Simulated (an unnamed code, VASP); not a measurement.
**Two plane-wave programs on YN**

The input INCAR:

```
SYSTEM = YN
  PREC = Accurate
  ENCUT = 600
  EDIFF = 1E-6
  ISMEAR = 0
  SIGMA = 0.05
  LREAL = .False.
  LASPH = .True.
  NELM = 120
  ALGO = Normal
  ISIF = 2
  LWAVE = .False.
  LCHARG = .True.
  GGA = PE
  LELF = .True.
  LVHAR = .True.
  NBANDS = 15
  GGA_COMPAT = .False.
```

File KPOINTS:

```
regular mesh
0
Gamma
  12 12 12
  0 0 0
```

File POSCAR:

```
YN
1.0
    0.0000000000      2.4534130892      2.4534130892
    2.4534130892      0.0000000000      2.4534130892
    2.4534130892      2.4534130892      0.0000000000
Y N
1 1
Direct
    0.5000000000      0.5000000000      0.5000000000
    0.0163038178     -0.0163038178      0.0163038178
```

Input for the unnamed code:

```yaml
crystal:
  lattice:
    - [0.0, 2.4534130892, 2.4534130892]
    - [2.4534130892, 0.0, 2.4534130892]
    - [2.4534130892, 2.4534130892, 0.0]
  atoms:
    - { symbol: "Y", position: [0.5, 0.5, 0.5] }
    - { symbol: "N", position: [0.0163038178, -0.0163038178, 0.0163038178] }
basis:
  ecutwfc: 420
  ecutrho_ratio: 4
kpoints:
  mp_grid: { grid: [12, 12, 12] }
hamiltonian:
  xc: pbe
scf:
  occupations: { method: gaussian, width: 0.05 }
output:
  forces: true
  stress: true
  eigenvalues: true
```

Alike in both runs: task single point; functional PBE; k mesh 12 × 12 × 12; occupations gaussian, width 0.05 eV; no spin polarisation.

```csv
,VASP,unnamed code
version,VASP 6.6.1,unnamed code
potentials or method,"VASP PAW PBE potentials, release 64 (Y_sv, N), cutoff 600 eV","scalar-relativistic, plane waves, PAW"
valence electrons in the cell,16,16
```

|  | VASP | unnamed code | unnamed code less VASP |
| --- | --- | --- | --- |
| gap on the k mesh at the Fermi level (eV) | 0.26 | 0.26 | +0.003 |
| least direct gap on the mesh (eV) | 0.61 | 0.62 | +0.004 |
| pressure (GPa) | -0.1 | 0.1 | +0.24 |
| traceless stress, the component that is largest in VASP (GPa) | 0.84 | 0.84 | +0.003 |
| rms of the force components (eV/Å) | 0.086 | 0.086 | +0.0003 |

Atom by atom the forces differ by 0.000 eV/Å (rms over components).

Run times:

- unnamed code: 2.6 s of wall time on 2 threads of an Arm Neoverse V1, started by `dft run input.yaml --threads 2 --pin off --max-ram 2662MiB --backend cpu --events-out ev --progress --plain --runs-dir out`.

Each time is that of a single run on a host shared with other jobs, which can slow it. A run may also have computed things that aren't shown. The unnamed code was a development build. These times show the scale of the cost.
